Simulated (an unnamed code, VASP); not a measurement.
Two plane-wave programs on WC

```
W C
1.0
     2.88434    0.00000    0.00000
    -1.44217    2.49791    0.00000
     0.00000    0.00000    2.81242
W C
1 1
Direct
  0.00000 0.00000 0.00000
  0.66667 0.33333 0.50000
```

Alike in both runs: task relaxation of cell and atoms; functional LDA; k mesh 24 × 24 × 20; occupations fermi-dirac, width 0.15 eV; no spin polarisation.

|  | VASP | unnamed code |
| --- | --- | --- |
| version | VASP 6.6.1 | unnamed code |
| potentials or method | VASP PAW LDA potentials, release 64 (W_sv, C), cutoff 600 eV | scalar-relativistic, plane waves, PAW |
| valence electrons in the cell | 18 | 18 |

VASP gave:

* gap on the k mesh at the Fermi level, each at its own relaxed structure (eV): none
* relaxed volume (Å³/atom): 10.19
* relaxed cell length with the largest relative difference (Å): 2.817

Q: Estimate the unnamed code's values.

A: gap on the k mesh at the Fermi level, each at its own relaxed structure (eV): none; relaxed volume (Å³/atom): 10.13; relaxed cell length with the largest relative difference (Å): 2.812.

LDA's correlation is that of Perdew and Zunger in VASP and of Perdew and Wang (1992) in the unnamed code. A gap of «none» marks a metal or a gap that the smearing closes.

Spin-orbit coupling is off throughout.

How long it took:

- unnamed code: 23 s of wall time on 4 threads of an Intel Xeon Platinum 8259CL (Skylake/Cascade Lake), started by `dft run input.yaml --threads 4 --pin off --max-ram 10240MiB --backend cpu --events-out ev --progress --plain --runs-dir out`.

Each run was timed once on a host shared with other jobs, which can slow it. The unnamed code's time covers its whole relaxation, of 4 steps. The unnamed code was a development build. These times show the scale of the cost.
